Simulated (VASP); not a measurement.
# HfCl4F (F-43m) in VASP: relaxation of cell and atoms with PBE

Aim: the relaxation of cell and atoms of HfCl4F with PBE.

All numbers are computed with VASP 6.6.1; they aren't measurements. Logs are shortened: lines on timing, memory, paths and dates and some standing lists are left out, and cuts for length are marked.

## Step 1: The cell of the first run

The structure is cubic, space group F-43m (No. 216). The conventional cell has a = 9.038 Å, b = 9.038 Å, c = 9.038 Å, α = 90.00°, β = 90.00°, γ = 90.00°. Within 4.9 Å of Hf (site symmetry -43m) lie 12 Cl at 3.71 Å and 6 F at 4.52 Å. Cl (site symmetry 3m) has 1 F at 2.21 Å and 3 Cl at 2.77 Å within 2.9 Å. Within 2.9 Å of F (site symmetry -43m) lie 4 Cl at 2.21 Å.

The cell was generated, and may not be a known phase.

## Step 2: Relaxation of cell and atoms, PBE

INCAR

```
ALGO = Normal
EDIFF = 1E-6
EDIFFG = -0.01
ENCUT = 600
GGA = PE
IBRION = 2
ISIF = 3
ISMEAR = 0
LASPH = True
LCHARG = False
LREAL = False
LWAVE = False
NELM = 80
NSW = 100
PREC = Accurate
SIGMA = 0.1
```

KPOINTS

```
k-points
0
Gamma
  8 8 8
```

POSCAR

```
HfCl4F
1.0
    0.0000000000      4.5188316079      4.5188316079
    4.5188316079      0.0000000000      4.5188316079
    4.5188316079      4.5188316079      0.0000000000
Hf Cl F
1 4 1
Direct
    0.0000000000      0.0000000000      0.0000000000
    0.6414934779      0.6414934779      0.0755195664
    0.6414934779      0.0755195664      0.6414934779
    0.0755195664      0.6414934779      0.6414934779
    0.6414934779      0.6414934779      0.6414934779
    0.5000000000      0.5000000000      0.5000000000
```

Potentials or basis: VASP PAW PBE potentials, release 64 (Hf_pv, Cl, F).

On the command line:

```console
> cat potpaw_PBE.64/Hf_pv/POTCAR potpaw_PBE.64/Cl/POTCAR potpaw_PBE.64/F/POTCAR > POTCAR
> mpirun -np 1 vasp_std > vasp.out
```

OUTCAR:

```text
EDIFF = 1E-6
   EDIFFG = -0.01
   ENCUT = 600
   GGA = PE
   IBRION = 2
   ISIF = 3
   ISMEAR = 0
   LASPH = True
   LREAL = False
   NELM = 80
   NSW = 100
   PREC = Accurate

 ion  position               nearest neighbor table
   1  0.000  0.000  0.000-
   2  0.641  0.641  0.076-   6 2.21
   3  0.641  0.076  0.641-   6 2.21
   4  0.076  0.641  0.641-   6 2.21
   5  0.641  0.641  0.641-   6 2.21
   6  0.500  0.500  0.500-   2 2.21   3 2.21   4 2.21   5 2.21

  LATTYP: Found a face centered cubic cell.
 ALAT       =     9.0376632158

  Lattice vectors:

 A1 = (   0.0000000000,   4.5188316079,   4.5188316079)
 A2 = (   4.5188316079,   0.0000000000,   4.5188316079)
 A3 = (   4.5188316079,   4.5188316079,   0.0000000000)

Analysis of symmetry for initial positions (statically):
=====================================================================
 Subroutine PRICEL returns:
 Original cell was already a primitive cell.

 Routine SETGRP: Setting up the symmetry group for a
 face centered cubic supercell.

 Subroutine GETGRP returns: Found 24 space group operations
 (whereof 24 operations were pure point group operations)
 out of a pool of 48 trial point group operations.

The static configuration has the point symmetry T_d .

Analysis of symmetry for dynamics (positions and initial velocities):
=====================================================================
 Subroutine PRICEL returns:
 Original cell was already a primitive cell.

 Routine SETGRP: Setting up the symmetry group for a
 face centered cubic supercell.

 Subroutine GETGRP returns: Found 24 space group operations
 (whereof 24 operations were pure point group operations)
 out of a pool of 48 trial point group operations.

The dynamic configuration has the point symmetry T_d .

 Subroutine INISYM returns: Found 24 space group operations
 (whereof 24 operations are pure point group operations),
 and found     1 'primitive' translations

----------------------------------------------------------------------------------------

                                     Primitive cell

  volume of cell :     184.5476

  direct lattice vectors                    reciprocal lattice vectors
     0.000000000  4.518831608  4.518831608    -0.110648071  0.110648071  0.110648071
     4.518831608  0.000000000  4.518831608     0.110648071 -0.110648071  0.110648071
     4.518831608  4.518831608  0.000000000     0.110648071  0.110648071 -0.110648071

  length of vectors
     6.390592946  6.390592946  6.390592946     0.191648081  0.191648081  0.191648081

  position of ions in fractional coordinates (direct lattice)
     0.000000000  0.000000000  0.000000000
     0.641493478  0.641493478  0.075519566
     0.641493478  0.075519566  0.641493478
     0.075519566  0.641493478  0.641493478
     0.641493478  0.641493478  0.641493478
     0.500000000  0.500000000  0.500000000

  ion indices of the primitive-cell ions
   primitive index   ion index
                 1           1
                 2           2
                 3           3
                 4           4
                 5           5
                 6           6

----------------------------------------------------------------------------------------

 KPOINTS: k-points

Automatic generation of k-mesh.
 Grid dimensions read from file:
 generate k-points for:    8    8    8

 Generating k-lattice:

  Cartesian coordinates                     Fractional coordinates (reciprocal lattice)
    -0.013831009  0.013831009  0.013831009     0.125000000  0.000000000  0.000000000
     0.013831009 -0.013831009  0.013831009     0.000000000  0.125000000  0.000000000
     0.013831009  0.013831009 -0.013831009     0.000000000  0.000000000  0.125000000

  Length of vectors
     0.023956010  0.023956010  0.023956010

  Shift w.r.t. Gamma in fractional coordinates (k-lattice)
     0.000000000  0.000000000  0.000000000

 Subroutine IBZKPT returns following result:
 ===========================================

 Found     29 irreducible k-points:

 Following reciprocal coordinates:
            Coordinates               Weight
  0.000000  0.000000  0.000000      1.000000
  0.125000  0.000000  0.000000      8.000000
  0.250000  0.000000  0.000000      8.000000
  0.375000  0.000000  0.000000      8.000000
  0.500000  0.000000  0.000000      4.000000
  0.125000  0.125000  0.000000      6.000000
[... 16 lines left out ...]
  0.500000  0.250000  0.125000     48.000000
 -0.375000  0.250000  0.125000     24.000000
 [... further k-points ...]
   k-points           NKPTS =     29   k-points in BZ     NKDIM =     29   number of bands    NBANDS=     27
   number of dos      NEDOS =    301   number of ions     NIONS =      6
   total plane-waves  NPLWV = 157464
   dimension x,y,z NGX =    54 NGY =   54 NGZ =   54
   dimension x,y,z NGXF=   108 NGYF=  108 NGZF=  108
   ions per type =               1   4   1
   NGX,Y,Z   is equivalent  to a cutoff of  14.05, 14.05, 14.05 a.u.
   NGXF,Y,Z  is equivalent  to a cutoff of  28.10, 28.10, 28.10 a.u.
 SYSTEM =  unknown system
   PREC   = accura    normal or accurate (medium, high low for compatibility)
   ISTART =      0    job   : 0-new  1-cont  2-samecut
   ICHARG =      2    charge: 1-file 2-atom 10-const
   ISPIN  =      1    spin polarized calculation?
   LNONCOLLINEAR =      F non collinear calculations
   LSORBIT =      F    spin-orbit coupling
   LASPH  =      T    aspherical Exc in radial PAW
   ENCUT  =  600.0 eV  44.10 Ry    6.64 a.u.  12.76 12.76 12.76*2*pi/ulx,y,z
   NELM   =     80;   NELMIN=  2; NELMDL= -5     # of ELM steps
   EDIFF  = 0.1E-05   stopping-criterion for ELM
   LREAL  =      F    real-space projection
   EDIFFG = -.1E-01   stopping-criterion for IOM
   NSW    =    100    number of steps for IOM
   IBRION =      2    ionic relax: 0-MD 1-quasi-New 2-CG
   NFREE  =      1    steps in history (QN), initial steepest desc. (CG)
   ISIF   =      3    stress and relaxation
   ISYM   =      2    0-nonsym 1-usesym 2-fastsym
   POTIM  = 0.5000    time-step for ionic-motion
   TEBEG  =    0.0;   TEEND  =   0.0 temperature during run
   PSTRESS=    0.0 pullay stress
   NELECT =      45.0000    total number of electrons
   NUPDOWN=      -1.0000    fix difference up-down
   EMIN   =  10.00;   EMAX   =-10.00  energy-range for DOS
   EFERMI =   0.00;   METHOD = LEGACY
   ISMEAR =     0;   SIGMA  =   0.10  broadening in eV -4-tet -1-fermi 0-gaus
   EFERMI_NEDOS =   21; number of points for ismear=-14 and -15
   IALGO  =     38    algorithm
   IMIX   =      4    mixing-type and parameters
     AMIX     =   0.40;   BMIX     =  1.00
     AMIX_MAG =   1.60;   BMIX_MAG =  1.00
  volume/ion in A,a.u.               =      30.76       207.56
  Fermi-wavevector in a.u.,A,eV,Ry     =   1.022766  1.932747 14.232371  1.046050
  Thomas-Fermi vector in A             =   2.156463
   LORBIT       =      0    0 simple, 1 ext, 2 COOP (PROOUT), +10 PAW based schemes
   GGA     = PE    functional components
   LHFCALC =     F    Hartree Fock is set to
   AEXX    =    0.0000 exact exchange contribution
   IVDW    =     0    specifies the selected vdW correction
   LEPSILON=     F    determine dielectric tensor
   LRPA    =     F    only Hartree local field effects (RPA)
 conjugate gradient relaxation of ions
 non-spin polarized calculation
 Gauss-broadening in eV      SIGMA  =   0.10
  energy-cutoff  :      600.00
  volume of cell :      184.55
 maximum number of plane-waves:      6183
 NGX is ok and might be reduce to    54

--------------------------------------- Ionic step        1  -------------------------------------------

 number of electron      45.0000000 magnetization

 Free energy of the ion-electron system (eV)
  ---------------------------------------------------
  ext. energy  EPLUGINS =         0.00000000
  ---------------------------------------------------
  free energy    TOTEN  =       -13.74713498 eV

  energy without entropy =      -13.65736470  energy(sigma->0) =      -13.70224984

------------------------ aborting loop because EDIFF is reached ----------------------------------------

  FORCE on cell =-STRESS in cart. coord.  units (eV):
  Direction    XX          YY          ZZ          XY          YZ          ZX
  --------------------------------------------------------------------------------------
  -------------------------------------------------------------------------------------
  Total        0.2835309      0.2835309      0.2835309     -0.0000000     -0.0000000      0.0000000
  in kB        2.4615150      2.4615150      2.4615150     -0.0000000     -0.0000000      0.0000000
  external PRESSURE =       2.4615150 kB  Pullay stress =       0.0000000 kB

 VOLUME and BASIS-vectors are now :
 -----------------------------------------------------------------------------
  energy-cutoff  :      600.00
  volume of cell :      184.55
      direct lattice vectors                 reciprocal lattice vectors
     0.000000000  4.518831608  4.518831608    -0.110648071  0.110648071  0.110648071
     4.518831608  0.000000000  4.518831608     0.110648071 -0.110648071  0.110648071
     4.518831608  4.518831608  0.000000000     0.110648071  0.110648071 -0.110648071
[... 41 lines left out ...]
 POSITION                                       TOTAL-FORCE (eV/Angst)
 -----------------------------------------------------------------------------------
      0.00000      0.00000      0.00000         0.000000      0.000000      0.000000
      3.24819      3.24819      5.81007         0.004284      0.004284     -0.004284
      3.24819      5.81007      3.24819         0.004284     -0.004284      0.004284
      5.81007      3.24819      3.24819        -0.004284      0.004284      0.004284
      5.81007      5.81007      5.81007        -0.004284     -0.004284     -0.004284
      4.52913      4.52913      4.52913        -0.000000      0.000000     -0.000000
 -----------------------------------------------------------------------------------
    total drift:                               -0.000000     -0.000000     -0.000000

  FREE ENERGIE OF THE ION-ELECTRON SYSTEM (eV)
  ---------------------------------------------------
  free  energy   TOTEN  =       -13.7485360402 eV

  energy  without entropy=      -13.6584647371  energy(sigma->0) =      -13.70350039

--------------------------------------- Ionic step        3  -------------------------------------------

 number of electron      44.9999999 magnetization

 Free energy of the ion-electron system (eV)
  ---------------------------------------------------
  ext. energy  EPLUGINS =         0.00000000
  ---------------------------------------------------
  free energy    TOTEN  =       -13.74873255 eV

  energy without entropy =      -13.65847558  energy(sigma->0) =      -13.70360406

 E-fermi :   0.5397     XC(G=0):  -7.5103

 val. band max:        0.5377483041   @ k =  -0.2500   0.1250   0.0000
 cond. band min:       0.5402740842   @ k =   0.1250   0.1250   0.0000
 fundamental gap:      0.0025257801
 Fermi energy:         0.5396523683

 k-point     1 :       0.0000    0.0000    0.0000
  band No.  band energies     occupation
      1     -33.5714      2.00000
      2     -33.5714      2.00000
      3     -33.5714      2.00000
      4     -22.3554      2.00000
      5     -15.0413      2.00000
      6     -13.8580      2.00000
[... 19 lines left out ...]
     26       0.7936      0.00033
     27       0.7936      0.00033
[... 667 lines left out ...]
      5     -15.1403      2.00000
      6     -13.8692      2.00000
[... 19 lines left out ...]
     26       0.8025      0.00020
     27       0.8419      0.00002

 [... further k-points ...]
[... 5 lines left out ...]
  --------------------------------------------------------------------------------------
  -------------------------------------------------------------------------------------
  Total       -0.0121370     -0.0121370     -0.0121370      0.0000000     -0.0000000      0.0000000
  in kB       -0.1042274     -0.1042274     -0.1042274      0.0000000     -0.0000000      0.0000000
  external PRESSURE =      -0.1042274 kB  Pullay stress =       0.0000000 kB

 VOLUME and BASIS-vectors are now :
 -----------------------------------------------------------------------------
  energy-cutoff  :      600.00
  volume of cell :      186.57
      direct lattice vectors                 reciprocal lattice vectors
    -0.000000000  4.535269978  4.535269978    -0.110247020  0.110247020  0.110247020
     4.535269978 -0.000000000  4.535269978     0.110247020 -0.110247020  0.110247020
     4.535269978  4.535269978  0.000000000     0.110247020  0.110247020 -0.110247020

 POSITION                                       TOTAL-FORCE (eV/Angst)
 -----------------------------------------------------------------------------------
      0.00000      0.00000      0.00000        -0.000000     -0.000000     -0.000000
      3.25304      3.25304      5.81750        -0.002040     -0.002040      0.002040
      3.25304      5.81750      3.25304        -0.002040      0.002040     -0.002040
      5.81750      3.25304      3.25304         0.002040     -0.002040     -0.002040
      5.81750      5.81750      5.81750         0.002040      0.002040      0.002040
      4.53527      4.53527      4.53527        -0.000000     -0.000000     -0.000000
 -----------------------------------------------------------------------------------
    total drift:                               -0.000000     -0.000000     -0.000000

  FREE ENERGIE OF THE ION-ELECTRON SYSTEM (eV)
  ---------------------------------------------------
  free  energy   TOTEN  =       -13.7487325454 eV

  energy  without entropy=      -13.6584755764  energy(sigma->0) =      -13.70360406

 reached required accuracy - stopping structural energy minimisation
```

Wall time 32 min (1 thread of Intel Xeon 8259CL, shared host); peak memory 0.52 GiB.

Results:

| Quantity | Value |
| --- | --- |
| Free energy | -13.7487 eV |
| Relaxed volume | 31.09 Å³/atom |
| Relaxed cell | a = 6.414 Å, b = 6.414 Å, c = 6.414 Å, α = 60.00°, β = 60.00°, γ = 60.00° |
| Space group after relaxing (to 0.1 Å) | F-43m (No. 216) |
| Energy gained by relaxing | 0.3 meV/atom |
| Ionic steps | 3 |
| Pressure after relaxing | 0.0 GPa |
| Largest force after relaxing | 0.004 eV/Å |
| Band gap on the k mesh | zero (an odd number of electrons rules out a gap without spin polarisation) |

Forces on the atoms (eV/Å):
```
Hf   0.000  0.000  0.000
Cl  -0.002 -0.002  0.002
Cl  -0.002  0.002 -0.002
Cl   0.002 -0.002 -0.002
Cl   0.002  0.002  0.002
F    0.000  0.000  0.000
```

The path:
```
step  energy change (eV)  largest force (eV/Å)  pressure (GPa)  volume (Å³)
   1              0.0000                0.0268            0.25       184.55
   2             -0.0014                0.0074            0.09       185.81
   3             -0.0016                0.0035           -0.01       186.57
```

Final structure:
```
Hf Cl F
1.0
     0.00000    4.53527    4.53527
     4.53527    0.00000    4.53527
     4.53527    4.53527    0.00000
Hf Cl F
1 4 1
Direct
  0.00000 0.00000 0.00000
  0.64136 0.64136 0.07591
  0.64136 0.07591 0.64136
  0.07591 0.64136 0.64136
  0.64136 0.64136 0.64136
  0.50000 0.50000 0.50000
```

Levels at points of the mesh, in eV from the Fermi level:
```tsv
k point	band 20	band 21	band 22	band 23	band 24	band 25
(0.00, 0.00, 0.00)	-1.29	-1.18	-0.03	-0.03	-0.03	0.25
(0.50, 0.00, 0.00)	-1.28	-1.01	-0.02	0.03	0.03	0.15
(0.50, 0.50, 0.00)	-1.54	-1.54	0.07	0.11	0.11	0.14
```

Caveat: spin-orbit coupling is left out, which moves the levels of the heavy elements; an odd number of electrons without spin polarisation forces a metal; a magnetic or distorted state may lie lower.
